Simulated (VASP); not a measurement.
Input of a VASP 6.6.1 run:

The input INCAR:

```
PREC = Accurate
ENCUT = 600
EDIFF = 1E-6
ISMEAR = 0
SIGMA = 0.01
LREAL = F
LASPH = T
NELM = 120
ALGO = Normal
ISIF = 2
LWAVE = F
LCHARG = F
GGA = PS
NBANDS = 26
GGA_COMPAT = F
```

The input KPOINTS:

```
Automatic mesh
0
Gamma
  4 4 2
```

The input POSCAR:

```
ZnO
1.0
    3.2879700000      0.0000000000      0.0000000000
   -1.6439800000      2.8474600000      0.0000000000
    0.0000000000      0.0000000000      7.1304400000
Zn O
2 2
Direct
    0.0000000000      0.0000000000      0.7500000000
    0.0000000000      0.0000000000      0.2500000000
    0.3333333333      0.6666666667      0.2500000000
    0.6666666667      0.3333333333      0.7500000000
```

Potentials or basis: VASP PAW PBE potentials, release 64 (Zn, O).

Command:

```sh
$ cat potpaw_PBE.64/Zn/POTCAR potpaw_PBE.64/O/POTCAR > POTCAR
$ mpirun -np 1 vasp_std > vasp.out
```

Estimate the band gap on the k mesh.

0.73 eV.

Estimate the pressure.

-3.9 GPa.

Stress tensor (GPa, compression positive):
```
-5.41  0.00  0.00
 0.00 -5.41  0.00
 0.00  0.00 -1.00
```

Caveat: the k points lie up to 0.55 Å⁻¹ apart; semilocal functionals underestimate gaps, and a narrow one can read as zero; the PAW data sets were made with another functional, which shifts forces and pressure a little.

The PBEsol single point behind this (4 atoms in its input) took 15 s (wall time) on one MPI rank of Intel Xeon Platinum 8375C (Ice Lake). The host was shared, so the time is rough.
